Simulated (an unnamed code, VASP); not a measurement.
**One calculation of GaAs4, two programs**

```xyz
5
Lattice="4.9947 0.0000 0.0000 0.0000 4.9947 0.0000 0.0000 0.0000 4.9947" Properties=species:S:1:pos:R:3 pbc="T T T"
Ga    2.4973    2.4973    2.4973
As    2.4973    0.0000    0.0000
As    0.0000    2.4973    0.0000
As    0.0000    0.0000    2.4973
As    0.0000    0.0000    0.0000
```

Alike in both runs: functional PBE; k mesh 4 × 4 × 4; occupations gaussian, width 0.1 eV; no spin polarisation.

The unnamed code relaxed the structure, and its values are those at the end. VASP's run is a single point on that final structure, the one shown.

|  | VASP | unnamed code |
| --- | --- | --- |
| version | VASP 6.6.1 | unnamed code |
| potentials or method | VASP PAW PBE potentials, release 64 (Ga_d, As) | scalar-relativistic, plane waves, PAW |
| plane-wave cutoff (eV) | 520 | 420 |
| valence electrons in the cell | 33 | 73 |

|  | VASP | unnamed code | unnamed code less VASP |
| --- | --- | --- | --- |
| gap on the k mesh at the Fermi level (eV) | none | none | - |
| pressure (GPa) | 0.2 | 0.1 | -0.16 |

A gap of «none» marks a metal or a gap that the smearing closes. VASP's potentials hold 33 valence electrons a cell and the unnamed code's 73, so a difference there can come from the potentials and not from the codes.

How long it took:

|  | unnamed code | VASP |
| --- | --- | --- |
| wall time | 31 s | not given |
| run on | 1 thread | 1 core |
| processor | Intel Xeon at 2.5 GHz (Skylake/Cascade Lake) | AMD EPYC 9R45 (Zen 5) |
| launch command | `dft run input.yaml --threads 1 --pin off --max-ram 2560MiB --backend cpu --events-out ev --progress --plain --runs-dir out` | `mpirun -np 1 vasp_std > vasp.out` |

Each run was timed once on a host shared with other jobs, which can slow it. The unnamed code's time covers its whole relaxation, of 4 steps. The unnamed code was a development build. These times show the scale of the cost.
